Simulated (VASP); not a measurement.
Input of a VASP 6.6.1 run:

Contents of INCAR:

```
PREC = Accurate
ENCUT = 520
EDIFF = 1E-6
ISMEAR = -1
SIGMA = 0.02
LREAL = False
LASPH = True
NELM = 80
ALGO = Normal
ISIF = 2
LWAVE = False
LCHARG = False
GGA = PE
IBRION = 2
NSW = 80
EDIFFG = -0.02
```

Contents of KPOINTS:

```
Automatic mesh
0
Gamma
  12 12 12
```

File POSCAR:

```
CdTe
1.0
    0.0000000000      3.1400000000      3.1400000000
    3.1400000000      0.0000000000      3.1400000000
    3.1400000000      3.1400000000      0.0000000000
Cd Te
1 1
Direct
    0.0000000000      0.0000000000      0.0000000000
    0.2500000000      0.2500000000      0.2500000000
```

Potentials or basis: VASP PAW PBE potentials, release 64 (Cd, Te).

The run is started by

```sh
$ cat potpaw_PBE.64/Cd/POTCAR potpaw_PBE.64/Te/POTCAR > POTCAR
$ mpirun -np 1 vasp_std > vasp.out
```

Problem. What does it give for the band gap on the k mesh?

Solution. 1.07 eV.

Final structure:
```
CELL_PARAMETERS angstrom
0.00000 3.14000 3.14000
3.14000 0.00000 3.14000
3.14000 3.14000 0.00000
ATOMIC_POSITIONS crystal
Cd 0.00000 0.00000 0.00000
Te 0.25000 0.25000 0.25000
```

Caveat: the relaxation stopped at its first step, so nothing moved; spin-orbit coupling is left out, which moves the levels of the heavy elements.

Time and hardware: the PBE relaxation behind this (2 atoms in its input) took 39 s of wall time on one MPI rank of Intel Xeon Platinum 8375C (Ice Lake). The host was shared, so the time is rough.
